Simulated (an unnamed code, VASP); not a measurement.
One calculation of Mo, two programs

INCAR

```
SYSTEM = Mo
PREC = Accurate
ENCUT = 500
EDIFF = 1E-6
ISMEAR = 0
SIGMA = 0.05
LREAL = .FALSE.
LASPH = .TRUE.
NELM = 120
ALGO = Normal
ISIF = 2
LWAVE = .FALSE.
LCHARG = .FALSE.
NBANDS = 13
GGA_COMPAT = .FALSE.
```

Contents of KPOINTS:

```
Automatic mesh
0
G
  18 18 18
  0 0 0
```

File POSCAR:

```
Mo
1.0
   -1.5555415197      1.5555415197      1.5555415197
    1.5555415197     -1.5555415197      1.5555415197
    1.5555415197      1.5555415197     -1.5555415197
Mo
1
Direct
    0.0000000000      0.0000000000      0.0000000000
```

Input for the unnamed code:

```yaml
crystal:
  lattice:
    - [-1.5555415197, 1.5555415197, 1.5555415197]
    - [1.5555415197, -1.5555415197, 1.5555415197]
    - [1.5555415197, 1.5555415197, -1.5555415197]
  atoms:
    - { symbol: Mo, position: [0.0, 0.0, 0.0] }
basis:
  ecutwfc: 600
  ecutrho_ratio: 5
kpoints:
  mp_grid: { grid: [18, 18, 18] }
  band_path:
    path:
      - [[0.0, 0.0, 0.0], [0.5, -0.5, 0.5], [0.0, 0.0, 0.5], [0.0, 0.0, 0.0], [0.25, 0.25, 0.25], [0.5, -0.5, 0.5]]
      - [[0.25, 0.25, 0.25], [0.0, 0.0, 0.5]]
    npoints: 14
hamiltonian:
  xc: lda
scf:
  occupations: { method: gaussian, width: 0.05 }
output:
  forces: true
  stress: true
  eigenvalues: true
  populations: true
  dos: { projected: true, de: 0.02, nscf_kmesh: { grid: [27, 27, 27] } }
  bader: true
```

Alike in both runs: task single point; functional LDA; k mesh 18 × 18 × 18; occupations gaussian, width 0.05 eV; no spin polarisation.

```csv
,VASP,unnamed code
version,VASP 6.6.1,unnamed code
potentials or method,"VASP PAW LDA potentials, release 64 (Mo_sv)","scalar-relativistic, plane waves, PAW"
plane-wave cutoff (eV),500,600
valence electrons in the cell,14,14
```

|  | VASP | unnamed code | unnamed code less VASP |
| --- | --- | --- | --- |
| pressure (GPa) | 1.3 | 0.0 | -1.24 |

LDA's correlation is that of Perdew and Zunger in VASP and of Perdew and Wang (1992) in the unnamed code.
